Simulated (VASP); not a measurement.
Input of a VASP 6.6.1 run:

INCAR

```
SYSTEM = PtS2
PREC = Accurate
ENCUT = 500
EDIFF = 1E-6
ISMEAR = 0
SIGMA = 0.05
LREAL = .False.
LASPH = .True.
NELM = 120
ALGO = Normal
ISIF = 2
LWAVE = .False.
LCHARG = .False.
GGA = RP
IVDW = 13
NBANDS = 18
GGA_COMPAT = .False.
```

Contents of KPOINTS:

```
Automatic mesh
0
Gamma
  8 8 6
  0 0 0
```

Contents of POSCAR:

```
PtS2
1.0
    3.5819486067      0.0000000001      0.0000000000
   -1.7909743035      3.1020584884      0.0000000000
    0.0000000000      0.0000000000      4.5030543179
Pt S
1 2
Direct
    0.0000000000      0.0000000000      0.0000000000
    0.3333333333      0.6666666667      0.2676959414
    0.6666666667      0.3333333333      0.7323040586
```

Potentials or basis: VASP PAW PBE potentials, release 64 (Pt, S).

Run with:

```sh
$ cat potpaw_PBE.64/Pt/POTCAR potpaw_PBE.64/S/POTCAR > POTCAR
$ mpirun -np 1 vasp_std > vasp.out
```

Task: What does it give for the dispersion energy per atom?

Result: -0.998 eV.

Task: What does it give for the largest force?

Result: 0.047 eV/Å.

Task: Estimate the pressure.

Result: -1.9 GPa.

Task: Estimate the band gap on the k mesh.

Result: Zero (bands 11 and 12 overlap by 0.11 eV).

Stress tensor (GPa, compression positive):
```
-1.98  0.00  0.00
 0.00 -1.98  0.00
 0.00  0.00 -1.77
```

Caveat: the PAW data sets were made with another functional, which shifts forces and pressure a little; spin-orbit coupling is left out, which moves the levels of the heavy elements.

Cost: the RPBE+D4 single point behind this (3 atoms in its input) took 46 s on one MPI rank of Intel Xeon (Emerald Rapids). The host was shared with other jobs, which can slow a run.
